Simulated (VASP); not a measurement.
# CoO (Pm-3m) in VASP: a series of runs, part 3 of 3

VASP 6.6.1.

## 6. Single point, r2SCAN+U

This run uses another cell than the first one, of 8.75 Å³/atom, 1.200 times its volume.

The input, POSCAR:

```
CoO
1.0
    2.5958776645      0.0000000000      0.0000000000
    0.0000000000      2.5958776645      0.0000000000
    0.0000000000      0.0000000000      2.5958776645
Co O
1 1
Direct
    0.0000000000      0.0000000000      0.0000000000
    0.5000000000      0.5000000000      0.5000000000
```

The input, INCAR.step1:

```
SYSTEM = CoO
PREC = Accurate
ENCUT = 520
ISMEAR = 0
SIGMA = 0.02
LREAL = .FALSE.
LASPH = .TRUE.
NELM = 150
LMAXMIX = 4
LDAU = .TRUE.
LDAUTYPE = 2
LDAUL = 2 -1
LDAUU = 3.32 0
LDAUJ = 0 0
NBANDS = 14
GGA = PE
ALGO = Normal
EDIFF = 1E-4
LWAVE = .TRUE.
LCHARG = .FALSE.
```

The input, INCAR.step2:

```
SYSTEM = CoO
PREC = Accurate
ENCUT = 520
EDIFF = 1E-7
ISMEAR = 0
SIGMA = 0.02
LREAL = .FALSE.
LASPH = .TRUE.
NELM = 150
ALGO = Normal
ISIF = 2
LWAVE = .FALSE.
LCHARG = .FALSE.
LMAXMIX = 4
LDAU = .TRUE.
LDAUTYPE = 2
LDAUL = 2 -1
LDAUU = 3.32 0
LDAUJ = 0 0
LDAUPRINT = 1
METAGGA = R2SCAN
LMIXTAU = .TRUE.
NBANDS = 14
ISTART = 1
```

The input, KPOINTS:

```
Automatic mesh
0
G
  10 10 10
  0 0 0
```

Potentials or basis: VASP PAW PBE potentials, release 64 (Co, O).

The run is started by

```sh
$ cat potpaw_PBE.64/Co/POTCAR potpaw_PBE.64/O/POTCAR > POTCAR
$ cp INCAR.step1 INCAR
$ mpirun -np 1 vasp_std > vasp.out
$ cp INCAR.step2 INCAR
$ mpirun -np 1 vasp_std > vasp.out
```

OUTCAR:

```text
SYSTEM = CoO
   PREC = Accurate
   ENCUT = 520
   EDIFF = 1E-7
   ISMEAR = 0
   LREAL = .FALSE.
   LASPH = .TRUE.
   NELM = 150
   ISIF = 2
   METAGGA = R2SCAN
   ISTART = 1

 ion  position               nearest neighbor table
   1  0.000  0.000  0.000-   2 2.25   2 2.25   2 2.25   2 2.25   2 2.25   2 2.25   2 2.25   2 2.25

   2  0.500  0.500  0.500-   1 2.25   1 2.25   1 2.25   1 2.25   1 2.25   1 2.25   1 2.25   1 2.25

  LATTYP: Found a simple cubic cell.
 ALAT       =     2.5958776645

  Lattice vectors:

 A1 = (   2.5958776645,   0.0000000000,   0.0000000000)
[... 624 lines left out ...]
     10      14.4164      0.00000
     11      21.2722      0.00000
     12      24.8469      0.00000
     13      28.3687      0.00000
     14      28.6885      0.00000

 [... further k-points ...]
[... 5 lines left out ...]
  --------------------------------------------------------------------------------------
  -------------------------------------------------------------------------------------
  Total       -1.9605186     -1.9605186     -1.9605186     -0.0000000      0.0000000      0.0000000
  in kB     -179.5679787   -179.5679787   -179.5679787     -0.0000000      0.0000000      0.0000000
  external PRESSURE =    -179.5679787 kB  Pullay stress =       0.0000000 kB

 VOLUME and BASIS-vectors are now :
 -----------------------------------------------------------------------------
  energy-cutoff  :      520.00
  volume of cell :       17.49
      direct lattice vectors                 reciprocal lattice vectors
     2.595877665  0.000000000  0.000000000     0.385226166  0.000000000  0.000000000
     0.000000000  2.595877665  0.000000000     0.000000000  0.385226166  0.000000000
     0.000000000  0.000000000  2.595877665     0.000000000  0.000000000  0.385226166

 POSITION                                       TOTAL-FORCE (eV/Angst)
 -----------------------------------------------------------------------------------
      0.00000      0.00000      0.00000         0.000000      0.000000      0.000000
      1.29794      1.29794      1.29794         0.000000      0.000000      0.000000
 -----------------------------------------------------------------------------------
    total drift:                                0.000000      0.000000      0.000000

  FREE ENERGIE OF THE ION-ELECTRON SYSTEM (eV)
  ---------------------------------------------------
  free  energy   TOTEN  =       -16.0106552678 eV

  energy  without entropy=      -16.0095331256  energy(sigma->0) =      -16.01009420
```

OUTCAR.step1:

```text
SYSTEM = CoO
   PREC = Accurate
   ENCUT = 520
   ISMEAR = 0
   LREAL = .FALSE.
   LASPH = .TRUE.
[... 635 lines left out ...]
      0.00000      0.00000      0.00000         0.000000      0.000000      0.000000
      1.29794      1.29794      1.29794         0.000000      0.000000      0.000000
 -----------------------------------------------------------------------------------
    total drift:                               -0.000000      0.000000      0.000000

  FREE ENERGIE OF THE ION-ELECTRON SYSTEM (eV)
  ---------------------------------------------------
  free  energy   TOTEN  =        -8.8196780775 eV

  energy  without entropy=       -8.8190947621  energy(sigma->0) =       -8.81938642
```

OSZICAR.step1:

```text
N       E                     dE             d eps       ncg     rms          rms(c)
DAV:   1     0.818642803483E+02    0.81864E+02   -0.70083E+03  1600   0.125E+03
DAV:   2    -0.579698884652E+01   -0.87661E+02   -0.76185E+02  1712   0.256E+02
DAV:   3    -0.105348267002E+02   -0.47378E+01   -0.45438E+01  1808   0.668E+01
DAV:   4    -0.105873123929E+02   -0.52486E-01   -0.52442E-01  1864   0.692E+00
DAV:   5    -0.105887013781E+02   -0.13890E-02   -0.13889E-02  1804   0.115E+00    0.117E+01
DAV:   6    -0.123468695885E+02   -0.17582E+01   -0.20926E+01  1960   0.711E+01    0.207E+01
DAV:   7    -0.884577494453E+01    0.35011E+01   -0.17489E+01  1978   0.697E+01    0.469E+00
DAV:   8    -0.868404089381E+01    0.16173E+00   -0.69581E-01  2064   0.137E+01    0.156E+00
DAV:   9    -0.873382106930E+01   -0.49780E-01   -0.77688E-02  1856   0.220E+00    0.114E+00
DAV:  10    -0.877895104531E+01   -0.45130E-01   -0.73313E-02  1654   0.315E+00    0.673E-01
DAV:  11    -0.881120708838E+01   -0.32256E-01   -0.24971E-01  1772   0.361E+00    0.414E-01
DAV:  12    -0.881955534977E+01   -0.83483E-02   -0.15433E-02  1876   0.126E+00    0.813E-02
DAV:  13    -0.881909149394E+01    0.46386E-03   -0.20701E-03  1892   0.422E-01    0.886E-02
DAV:  14    -0.881943012759E+01   -0.33863E-03   -0.23543E-03  1762   0.446E-01    0.638E-02
DAV:  15    -0.881966780449E+01   -0.23768E-03   -0.25740E-04  1138   0.161E-01    0.128E-02
DAV:  16    -0.881967807755E+01   -0.10273E-04   -0.49270E-05   802   0.629E-02
   1 F= -.88196781E+01 E0= -.88193864E+01  d E =-.583315E-03
```

It took 29 s on 1 thread of AMD EPYC 9R45 (Zen 5), shared host; peak memory 0.11 GiB.

Results:

- Free energy: -16.0107 eV
- Pressure: -18.0 GPa

Eigenvalues of the final occupation matrices:
```
    site  spin  trace               eigenvalues
site 1 d     1   3.72  0.61 0.61 0.61 0.95 0.95
site 1 d     2   3.72  0.61 0.61 0.61 0.95 0.95
```

Caveat: the PAW data sets were made with another functional, which shifts forces and pressure a little; an odd number of electrons without spin polarisation forces a metal; a magnetic or distorted state may lie lower; the run has no spin polarisation; U without spin polarisation on a metal has little footing. Spin polarisation is off, so any magnetic state and its effect on volume and gap are missing.

## 7. Summary

| cell | gap on the mesh (eV) | pressure (GPa) |
| --- | --- | --- |
| a = 2.443 Å, 2 atoms | none | 29.9 |
| a = 2.502 Å, 2 atoms | none | 6.1 |
| a = 2.535 Å, 2 atoms | none | -3.9 |
| a = 2.559 Å, 2 atoms | none | -10.1 |
| a = 2.596 Å, 2 atoms | none | -18.0 |

Alike in all rows: task single point; level r2SCAN+U; potentials or basis VASP PAW PBE potentials, release 64 (Co, O); no spin polarisation; Co d U = 3.32 eV; k mesh 10 × 10 × 10; cutoff (eV) 520; smearing gaussian 0.02 eV.

Caveats: the PAW data sets were made with another functional, which shifts forces and pressure a little; an odd number of electrons without spin polarisation forces a metal; a magnetic or distorted state may lie lower; the run has no spin polarisation; U without spin polarisation on a metal has little footing.

Absolute energies hang on the potentials; compare differences alone.
